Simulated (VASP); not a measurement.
# La (P6_3/mmc) in VASP: single point with PBEsol+D3(BJ)

Aim: the single point of La with PBEsol+D3(BJ).

Everything below comes from runs of VASP 6.6.1. Logs are shortened: lines on timing, memory, paths and dates and some standing lists are left out, and cuts for length are marked.

### 1 The cell of the first run

The structure is hexagonal, space group P6_3/mmc (No. 194). The conventional cell has a = 3.770 Å, b = 3.770 Å, c = 12.159 Å, α = 90.00°, β = 90.00°, γ = 120.00°. Within 4.9 Å of La (site symmetry -3m) lie 12 La at 3.74 to 3.77 Å. La (site symmetry -6m2) has 12 La at 3.74 to 3.77 Å within 4.9 Å.

### 2 Single point, PBEsol+D3(BJ)

INCAR

```
SYSTEM = La
PREC = Accurate
ENCUT = 500
EDIFF = 1E-6
ISMEAR = -1
SIGMA = 0.1
LREAL = .False.
LASPH = .True.
NELM = 200
ALGO = Normal
ISIF = 2
LWAVE = .False.
LCHARG = .True.
GGA = PS
IVDW = 12
LELF = .True.
LVHAR = .True.
NBANDS = 30
GGA_COMPAT = .False.
LMAXMIX = 6
```

KPOINTS

```
regular mesh
0
Gamma
  7 7 2
  0 0 0
```

POSCAR

```
La
1.0
    3.7700000000      0.0000000000      0.0000000000
   -1.8850000000      3.2649157700      0.0000000000
    0.0000000000      0.0000000000     12.1590000000
La
4
Direct
    0.0000000000      0.0000000000      0.0000000000
    0.0000000000      0.0000000000      0.5000000000
    0.3333333333      0.6666666667      0.7500000000
    0.6666666667      0.3333333333      0.2500000000
```

Potentials or basis: VASP PAW PBE potentials, release 64 (La).

The run is started by

```sh
$ cat potpaw_PBE.64/La/POTCAR > POTCAR
$ mpirun -np 1 vasp_std > vasp.out
```

OUTCAR:

```text
SYSTEM = La
   PREC = Accurate
   ENCUT = 500
   EDIFF = 1E-6
   ISMEAR = -1
   LREAL = .False.
   LASPH = .True.
   NELM = 200
   ISIF = 2
   GGA = PS
   IVDW = 12
 IVDW          = 12

 ion  position               nearest neighbor table
   1  0.000  0.000  0.000-
   2  0.000  0.000  0.500-
   3  0.333  0.667  0.750-
   4  0.667  0.333  0.250-

  LATTYP: Found a hexagonal cell.
 ALAT       =     3.7700000000
 C/A-ratio  =     3.2251989390

  Lattice vectors:

 A1 = (   3.7700000000,   0.0000000000,   0.0000000000)
 A2 = (  -1.8850000000,   3.2649157700,   0.0000000000)
 A3 = (   0.0000000000,   0.0000000000,  12.1590000000)

Analysis of symmetry for initial positions (statically):
=====================================================================
 Subroutine PRICEL returns:
 Original cell was already a primitive cell.

 Routine SETGRP: Setting up the symmetry group for a
 hexagonal supercell.

 Subroutine GETGRP returns: Found 24 space group operations
 (whereof 12 operations were pure point group operations)
 out of a pool of 24 trial point group operations.

The static configuration has the point symmetry D_3d.
 The point group associated with its full space group is D_6h.

Analysis of symmetry for dynamics (positions and initial velocities):
=====================================================================
 Subroutine PRICEL returns:
 Original cell was already a primitive cell.

 Routine SETGRP: Setting up the symmetry group for a
 hexagonal supercell.

 Subroutine GETGRP returns: Found 24 space group operations
 (whereof 12 operations were pure point group operations)
 out of a pool of 24 trial point group operations.

The dynamic configuration has the point symmetry D_3d.
 The point group associated with its full space group is D_6h.

 Subroutine INISYM returns: Found 24 space group operations
 (whereof 12 operations are pure point group operations),
 and found     1 'primitive' translations

----------------------------------------------------------------------------------------

                                     Primitive cell

  volume of cell :     149.6619

  direct lattice vectors                    reciprocal lattice vectors
     3.770000000  0.000000000  0.000000000     0.265251989  0.153143308  0.000000000
    -1.885000000  3.264915770  0.000000000     0.000000000  0.306286615  0.000000000
     0.000000000  0.000000000 12.159000000     0.000000000  0.000000000  0.082243606

  length of vectors
     3.770000000  3.769999998 12.159000000     0.306286615  0.306286615  0.082243606

  position of ions in fractional coordinates (direct lattice)
     0.000000000  0.000000000  0.000000000
     0.000000000  0.000000000  0.500000000
     0.333333333  0.666666667  0.750000000
     0.666666667  0.333333333  0.250000000

  ion indices of the primitive-cell ions
   primitive index   ion index
                 1           1
                 2           2
                 3           3
                 4           4

----------------------------------------------------------------------------------------

 KPOINTS: regular mesh

Automatic generation of k-mesh.
 Grid dimensions read from file:
 generate k-points for:    7    7    2

 Generating k-lattice:

  Cartesian coordinates                     Fractional coordinates (reciprocal lattice)
     0.037893141  0.021877615  0.000000000     0.142857143 -0.000000000  0.000000000
     0.000000000  0.043755231  0.000000000     0.000000000  0.142857143  0.000000000
     0.000000000  0.000000000  0.041121803     0.000000000  0.000000000  0.500000000

  Length of vectors
     0.043755231  0.043755231  0.041121803

  Shift w.r.t. Gamma in fractional coordinates (k-lattice)
     0.000000000  0.000000000  0.000000000

 Subroutine IBZKPT returns following result:
 ===========================================

 Found     16 irreducible k-points:

 Following reciprocal coordinates:
            Coordinates               Weight
  0.000000  0.000000  0.000000      1.000000
  0.142857 -0.000000  0.000000      6.000000
  0.285714 -0.000000  0.000000      6.000000
  0.428571 -0.000000  0.000000      6.000000
  0.142857  0.142857  0.000000      6.000000
  0.285714  0.142857  0.000000     12.000000
[... 8 lines left out ...]
  0.428571  0.142857  0.500000      6.000000
  0.285714  0.285714  0.500000      6.000000
   k-points           NKPTS =     16   k-points in BZ     NKDIM =     16   number of bands    NBANDS=     30
   number of dos      NEDOS =    301   number of ions     NIONS =      4
   total plane-waves  NPLWV =  70560
   dimension x,y,z NGX =    28 NGY =   28 NGZ =   90
   dimension x,y,z NGXF=    56 NGYF=   56 NGZF=  180
   ions per type =               4
   NGX,Y,Z   is equivalent  to a cutoff of  12.35, 12.35, 12.31 a.u.
   NGXF,Y,Z  is equivalent  to a cutoff of  24.69, 24.69, 24.61 a.u.
 SYSTEM =  La
   PREC   = accura    normal or accurate (medium, high low for compatibility)
   ISTART =      0    job   : 0-new  1-cont  2-samecut
   ICHARG =      2    charge: 1-file 2-atom 10-const
   ISPIN  =      1    spin polarized calculation?
   LNONCOLLINEAR =      F non collinear calculations
   LSORBIT =      F    spin-orbit coupling
   LASPH  =      T    aspherical Exc in radial PAW
   ENCUT  =  500.0 eV  36.75 Ry    6.06 a.u.   6.87  6.87 22.17*2*pi/ulx,y,z
   NELM   =    200;   NELMIN=  2; NELMDL= -5     # of ELM steps
   EDIFF  = 0.1E-05   stopping-criterion for ELM
   LREAL  =      F    real-space projection
   EDIFFG = 0.1E-04   stopping-criterion for IOM
   NSW    =      0    number of steps for IOM
   IBRION =     -1    ionic relax: 0-MD 1-quasi-New 2-CG
   NFREE  =      0    steps in history (QN), initial steepest desc. (CG)
   ISIF   =      2    stress and relaxation
   ISYM   =      2    0-nonsym 1-usesym 2-fastsym
   POTIM  = 0.5000    time-step for ionic-motion
   TEBEG  =    0.0;   TEEND  =   0.0 temperature during run
   PSTRESS=    0.0 pullay stress
   NELECT =      44.0000    total number of electrons
   NUPDOWN=      -1.0000    fix difference up-down
   EMIN   =  10.00;   EMAX   =-10.00  energy-range for DOS
   EFERMI =   0.00;   METHOD = LEGACY
   ISMEAR =    -1;   SIGMA  =   0.10  broadening in eV -4-tet -1-fermi 0-gaus
   EFERMI_NEDOS =   21; number of points for ismear=-14 and -15
   IALGO  =     38    algorithm
   IMIX   =      4    mixing-type and parameters
     AMIX     =   0.40;   BMIX     =  1.00
     AMIX_MAG =   1.60;   BMIX_MAG =  1.00
  volume/ion in A,a.u.               =      37.42       252.49
  Fermi-wavevector in a.u.,A,eV,Ry     =   1.088567  2.057094 16.122618  1.184979
  Thomas-Fermi vector in A             =   2.224752
   LORBIT       =      0    0 simple, 1 ext, 2 COOP (PROOUT), +10 PAW based schemes
   GGA     = PS    functional components
   LHFCALC =     F    Hartree Fock is set to
   AEXX    =    0.0000 exact exchange contribution
   IVDW    =    12    specifies the selected vdW correction
   LEPSILON=     F    determine dielectric tensor
   LRPA    =     F    only Hartree local field effects (RPA)
 non-spin polarized calculation
  energy-cutoff  :      500.00
  volume of cell :      149.66
 maximum number of plane-waves:      3818
 NGX is ok and might be reduce to    28

 number of electron      44.0000000 magnetization

 Free energy of the ion-electron system (eV)
  ---------------------------------------------------
  ext. energy  EPLUGINS =         0.00000000
  ---------------------------------------------------
  free energy    TOTEN  =       -21.42250774 eV

  energy without entropy =      -21.22945620  energy(sigma->0) =      -21.32598197

 E-fermi :   7.6478     XC(G=0):  -9.6530

 val. band max:        7.5972607270   @ k =   0.2857   0.1429   0.0000
 cond. band min:       7.6672454684   @ k =   0.2857   0.2857   0.5000
 fundamental gap:      0.0699847414
 Fermi energy:         7.6478018779

 k-point     1 :       0.0000    0.0000    0.0000
  band No.  band energies     occupation
      1     -25.1932      2.00000
      2     -25.0972      2.00000
      3     -25.0918      2.00000
      4     -24.9926      2.00000
      5      -9.5278      2.00000
      6      -8.8737      2.00000
[... 22 lines left out ...]
     29       9.0771      0.00000
     30       9.1518      0.00000

 k-point     2 :       0.1429   -0.0000    0.0000
  band No.  band energies     occupation
      1     -25.1624      2.00000
      2     -25.0746      2.00000
      3     -25.0692      2.00000
      4     -24.9787      2.00000
      5      -9.4449      2.00000
      6      -8.9100      2.00000
[... 22 lines left out ...]
     29       9.1547      0.00000
     30       9.3044      0.00000

 k-point     3 :       0.2857   -0.0000    0.0000
  band No.  band energies     occupation
      1     -25.0880      2.00000
      2     -25.0231      2.00000
      3     -25.0176      2.00000
      4     -24.9513      2.00000
      5      -9.2535      2.00000
      6      -9.1550      2.00000
[... 22 lines left out ...]
     29       9.0538      0.00000
     30       9.3297      0.00000

 k-point     4 :       0.4286   -0.0000    0.0000
  band No.  band energies     occupation
      1     -25.0176      2.00000
      2     -24.9812      2.00000
      3     -24.9755      2.00000
      4     -24.9388      2.00000
      5      -9.4441      2.00000
      6      -9.4179      2.00000
[... 352 lines left out ...]
     29       9.0823      0.00000
     30       9.0823      0.00000

 k-point    15 :       0.4286    0.1429    0.5000
  band No.  band energies     occupation
      1     -24.9856      2.00000
      2     -24.9856      2.00000
      3     -24.9477      2.00000
      4     -24.9477      2.00000
      5      -9.3631      2.00000
      6      -9.3631      2.00000
[... 22 lines left out ...]
     29       9.4027      0.00000
     30       9.4301      0.00000

 k-point    16 :       0.2857    0.2857    0.5000
  band No.  band energies     occupation
      1     -24.9750      2.00000
      2     -24.9750      2.00000
      3     -24.9480      2.00000
      4     -24.9480      2.00000
      5      -9.2344      2.00000
      6      -9.2344      2.00000
[... 22 lines left out ...]
     29       9.1481      0.00000
     30       9.1493      0.00000

------------------------ aborting loop because EDIFF is reached ----------------------------------------

 Edisp (eV)   -1.98875

 E8    (eV) :    -1.5461

  FORCE on cell =-STRESS in cart. coord.  units (eV):
  Direction    XX          YY          ZZ          XY          YZ          ZX
  --------------------------------------------------------------------------------------
  -------------------------------------------------------------------------------------
  Total      -4.27448    -4.27448    -3.99221     0.00000     0.00000     0.00000
  in kB     -45.75961   -45.75961   -42.73783     0.00000     0.00000     0.00000
  external pressure =      -44.75 kB  Pullay stress =        0.00 kB

 VOLUME and BASIS-vectors are now :
 -----------------------------------------------------------------------------
  energy-cutoff  :      500.00
  volume of cell :      149.66
      direct lattice vectors                 reciprocal lattice vectors
     3.770000000  0.000000000  0.000000000     0.265251989  0.153143308  0.000000000
    -1.885000000  3.264915770  0.000000000     0.000000000  0.306286615  0.000000000
     0.000000000  0.000000000 12.159000000     0.000000000  0.000000000  0.082243606

 POSITION                                       TOTAL-FORCE (eV/Angst)
 -----------------------------------------------------------------------------------
      0.00000      0.00000      0.00000         0.000000      0.000000      0.000000
      0.00000      0.00000      6.07950         0.000000      0.000000      0.000000
     -0.00000      2.17661      9.11925        -0.000000      0.000000      0.000000
      1.88500      1.08831      3.03975         0.000000     -0.000000     -0.000000
 -----------------------------------------------------------------------------------
    total drift:                               -0.000000      0.000000      0.000000

  FREE ENERGIE OF THE ION-ELECTRON SYSTEM (eV)
  ---------------------------------------------------
  free  energy   TOTEN  =       -23.4112622825 eV

  energy  without entropy=      -23.2182107403  energy(sigma->0) =      -23.31473651
```

It took 2.1 min on 1 thread of Intel Xeon 8481C, shared host; peak memory 0.28 GiB.

What came out:

```yaml
Free_energy: -23.4113 eV
Pressure: -4.5 GPa
Band_gap_on_the_k_mesh: zero (bands 22 and 23 overlap by 0.93 eV)
Dispersion_energy_per_atom: -0.497 eV
```

Stress tensor (GPa, compression positive):
```
-4.58  0.00  0.00
 0.00 -4.58  0.00
 0.00  0.00 -4.27
```

Caveat: three body term missing; the cell stands under tension; the PAW data sets were made with another functional, which shifts forces and pressure a little; spin-orbit coupling is left out, which moves the levels of the heavy elements.

The gap in the log of VASP goes by the Fermi energy; the results here count the filled bands.